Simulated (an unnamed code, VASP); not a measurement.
**HgTe in VASP and in the unnamed code**

Contents of INCAR:

```
SYSTEM = HgTe
PREC = Accurate
ENCUT = 520
EDIFF = 1E-6
ISMEAR = -1
SIGMA = 0.05
LREAL = .False.
LASPH = .True.
NELM = 80
ALGO = Normal
ISIF = 2
LWAVE = .False.
LCHARG = .False.
GGA = PE
NBANDS = 16
```

The input KPOINTS:

```
regular mesh
0
Gamma
  7 7 7
  0 0 0
```

The input POSCAR:

```
HgTe
1.0
    0.0000000000      3.1800000000      3.1800000000
    3.1800000000      0.0000000000      3.1800000000
    3.1800000000      3.1800000000      0.0000000000
Hg Te
1 1
Direct
   -0.0164790000      0.0158170000      0.0132170000
    0.5032390000      0.5090310000      0.4889780000
```

The input input.yaml:

```yaml
crystal:
  lattice:
    - [0.0, 3.18, 3.18]
    - [3.18, 0.0, 3.18]
    - [3.18, 3.18, 0.0]
  atoms:
    - { symbol: Hg, position: [-0.016479, 0.015817, 0.013217] }
    - { symbol: Te, position: [0.503239, 0.509031, 0.488978] }
kpoints:
  mp_grid: { grid: [7, 7, 7] }
scf:
  occupations: { method: fermi_dirac, width: 0.05 }
hamiltonian:
  xc: pbe
  pseudopotentials: { kind: all_electron, lapw: { basis_error: 0.001 } }
output:
  forces: true
  stress: true
  eigenvalues: true
  populations: true
```

Change from the starting cell: atoms moved at random, drawn with an rms of 0.05 Å.

Alike in both runs: task single point; functional PBE; k mesh 7 × 7 × 7; occupations fermi-dirac, width 0.05 eV; no spin polarisation.

|  | VASP | unnamed code |
| --- | --- | --- |
| version | VASP 6.6.1 | unnamed code |
| potentials or method | VASP PAW PBE potentials, release 64 (Hg, Te), cutoff 520 eV | all-electron LAPW, scalar-relativistic |

The unnamed code gave:

```
gap on the k mesh at the Fermi level (eV)                     : none
pressure (GPa)                                                : -3.6
traceless stress, the component that is largest in VASP (GPa) : 0.17
rms of the force components (eV/Å)                            : 0.041
```

Question: Which values does VASP return?

Answer: gap on the k mesh at the Fermi level (eV): none; pressure (GPa): -3.5; traceless stress, the component that is largest in VASP (GPa): 0.17; rms of the force components (eV/Å): 0.042.

Atom by atom the forces differ by 0.001 eV/Å (rms over components). A gap of «none» marks a metal or a gap that the smearing closes. The unnamed code ran all-electron here, and VASP with PAW potentials.

Spin-orbit coupling is off throughout.

Run times:

- unnamed code: 122 s of wall time on 1 thread of an Arm Neoverse V1, started by `dft run input.yaml --threads 1 --pin off --max-ram 3072MiB --backend cpu --events-out ev --progress --plain --runs-dir out`.

Each run was timed once on a shared host, so it is rough. A time includes anything else that the run computed. The unnamed code was a development build.
